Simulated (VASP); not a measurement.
# Cr3CdN: single point with r2SCAN

The system is Cr3CdN.

```
Cd N Cr
1.0
     4.08596    0.00000    0.00000
     0.00000    4.08596    0.00000
     0.00000    0.00000    4.08596
Cd N Cr
1 1 3
Cartesian
  0.0000 0.0000 0.0000
  2.0430 2.0430 2.0430
  0.0000 2.0430 2.0430
  2.0430 0.0000 2.0430
  2.0430 2.0430 0.0000
```

- Program: VASP 6.6.1
- Task: single point
- Functional: r2SCAN
- Potentials or basis: VASP PAW PBE potentials, release 64 (Cd, N, Cr_pv)
- Cutoff: 520 eV
- k mesh: 8 × 8 × 8
- Occupations: fermi-dirac, width 0.1 eV
- Spin: no spin polarisation

- Pressure: -25.2 GPa
- Band gap on the k mesh: zero (an odd number of electrons rules out a gap without spin polarisation)
- Valence electrons inside the program's atomic spheres: Cd 10.45; N 3.71; Cr 10.80

Levels at points of the mesh, in eV from the Fermi level:
```tsv
k point	band 24	band 25	band 26	band 27	band 28	band 29
(0.00, 0.00, 0.00)	-1.73	0.46	0.46	0.46	0.51	0.51
(0.50, 0.00, 0.00)	-0.87	-0.52	0.22	0.24	0.24	0.24
(0.50, 0.50, 0.00)	-0.82	-0.71	-0.71	-0.13	0.39	0.45
(0.50, 0.50, 0.50)	-0.80	-0.80	-0.57	-0.57	-0.57	0.74
```

It took 3.4 min on 1 thread of Intel(R) Xeon(R) Platinum 8375C CPU @ 2.90GHz (Ice Lake) (shared host), peak memory 0.21 GiB.

Caveat: the cell stands under tension; the PAW data sets were made with another functional, which shifts forces and pressure a little; the run has no spin polarisation. With open d or f shells a metallic result of r2SCAN can be an artefact of self-interaction; +U or a hybrid may open a gap.
